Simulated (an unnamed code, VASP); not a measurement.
Two plane-wave programs on C

Contents of INCAR:

```
PREC = Accurate ; ENCUT = 520
EDIFF = 1E-7 ; ISMEAR = -1
SIGMA = 0.1 ; LREAL = False
LASPH = True ; NELM = 150
ALGO = Normal ; ISIF = 2
LWAVE = False ; LCHARG = False
MAGMOM = 0 0 0 ; LORBIT = 11
LSORBIT = True ; GGA_COMPAT = False
LORBMOM = True ; GGA = CA
NBANDS = 15
```

File KPOINTS:

```
Automatic mesh
0
Gamma
  18 18 18
```

Contents of POSCAR:

```
C
1.0
    1.7443222539      0.0000000000      0.0000000000
    0.0000000000      1.7443222539      0.0000000000
    0.0000000000      0.0000000000      1.7443222539
C
1
Direct
    0.0000000000      0.0000000000      0.0000000000
```

Input for the unnamed code:

```yaml
crystal:
  lattice:
    - [1.7443222539, 0.0, 0.0]
    - [0.0, 1.7443222539, 0.0]
    - [0.0, 0.0, 1.7443222539]
  atoms:
    - { symbol: C, position: [0.0, 0.0, 0.0] }
hamiltonian:
  xc: lda
  pseudopotentials:
    kind: paw_fr
    paw:
      C: "pseudopotentials/C.paw"
basis:
  ecutwfc: 420
  fft_grid_basis: typed
kpoints:
  mp_grid: { grid: [18, 18, 18], shift: [0, 0, 0] }
magnetization:
  noncollinear: true
  spin_orbit: true
scf:
  occupations: { method: fermi_dirac, width: 0.1 }
output:
  write_density: true
  write_potential: true
  elf: true
  volumetric_format: npy
```

Alike in both runs: task single point; functional LDA; k mesh 18 × 18 × 18; occupations fermi-dirac, width 0.1 eV; non-collinear spin, spin-orbit coupling.

|  | VASP | unnamed code |
| --- | --- | --- |
| version | VASP 6.6.1 | unnamed code |
| potentials or method | VASP PAW LDA potentials, release 64 (C), cutoff 520 eV | plane waves (420 eV) with PAW, fully relativistic with spin-orbit coupling |
| valence electrons in the cell | 4 | 4 |

```tsv
	VASP	unnamed code	unnamed code less VASP
net moment per atom (μB)	0.00	0.00	0.000
```

LDA's correlation is that of Perdew and Zunger in VASP and of Perdew and Wang (1992) in the unnamed code.

Run times:

|  | unnamed code | VASP |
| --- | --- | --- |
| wall time | 1.6 s | not given |
| run on | 2 threads | 1 core |
| processor | Intel Xeon 6975P-C (Granite Rapids) | Intel Xeon 8259CL |
| launch command | not recorded | `mpirun -np 1 vasp_ncl > vasp.out` |

Each run was timed once on a shared host, so it is rough. A time includes anything else that the run computed. The unnamed code was a development build.
